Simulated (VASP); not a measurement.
Wanted: the native input for a VASP 6.6.1 run.

```yaml
Task: single point
Functional: PBE
Potentials_or_basis: VASP PAW PBE potentials, release 64 (Ti_sv, Al)
Cutoff: 520 eV
k_mesh: 2 × 2 × 2, shifted
Occupations: gaussian, width 0.1 eV
Spin: no spin polarisation
Dipole_correction: no
Further_INCAR_settings: LREAL = Auto; ALGO = Fast; EDIFF = 1e-06; NBANDS = 68; ISYM = 0
```

The structure of TiAl3 lies in POSCAR:

```
TiAl3
1.0
   -5.9025325485     -1.9883002375     -4.1659336310
    1.9471016851     -5.8905909983      4.1600996070
   -1.9716597174      5.9094111250      4.1962298143
Ti Al
5 15
Direct
    0.1941292578      0.4028203581      0.7971860433
    0.8089629233      0.5987477606      0.2052263921
    0.3893035794      0.7906115536      0.5939008262
    0.6082429610      0.2059574991      0.4011763023
    0.0992878445      0.4473145129      0.1451629912
    0.0013654651      1.0018732649      0.0033985085
    0.4021154226      0.3075667379      0.1041508446
    0.2059248763      0.8996231373      0.3000559419
   -0.0002649090      0.4978755377      0.4979827275
    0.5982697927      0.6980055274      0.9006770482
    0.7960933286      0.0994895228      0.7016128034
    0.6967037256      0.6506941735      0.5491281121
    0.4971725427      0.2481396229      0.7466000091
    0.3033584119      0.8528496323      0.9542214975
    0.8974755005      0.0451844286      0.3560282682
    0.5008366528      0.7511712955      0.2509495900
    0.3040026771      0.3512299296      0.4535617071
    0.1051016946      0.9574263980      0.6499984308
    0.6929050816      0.1458372904      0.0419764594
    0.8975561629      0.5474068546      0.8510250541
```

The input as run:

INCAR

```
PREC     = Accurate       # precision mode
ENCUT    = 520            # plane-wave cutoff, eV
EDIFF    = 1E-6           # SCF threshold, eV
ISMEAR   = 0              # smearing method
SIGMA    = 0.1            # smearing width, eV
LREAL    = Auto         
LASPH    = True           # aspherical terms in the spheres
NELM     = 80             # most SCF steps
ALGO     = Fast           # electronic algorithm
ISIF     = 2              # what is computed and relaxed
LWAVE    = False          # write WAVECAR
LCHARG   = True           # write CHGCAR
GGA      = PE             # functional
LELF     = True           # ELF
LVHAR    = True         
NBANDS   = 68             # bands
ISYM     = 0
```

KPOINTS

```
Automatic mesh
0
Gamma
  2 2 2
  0.5 0.5 0.5
```

Potentials or basis: VASP PAW PBE potentials, release 64 (Ti_sv, Al).

Launch:

```bash
$ cat potpaw_PBE.64/Ti_sv/POTCAR potpaw_PBE.64/Al/POTCAR > POTCAR
$ mpirun -np 1 vasp_std > vasp.out
```

It gave:

- Pressure: 0.0 GPa
- Largest force: 0.043 eV/Å
- Band gap on the k mesh: zero (an odd number of electrons rules out a gap without spin polarisation)

Caveat: the k points lie up to 0.52 Å⁻¹ apart, too coarse for converged energies and pressures of a metal.

Wall time 6 min on 1 thread of Intel(R) Xeon(R) 6975P-C (Granite Rapids) (shared host), peak memory 0.42 GiB.
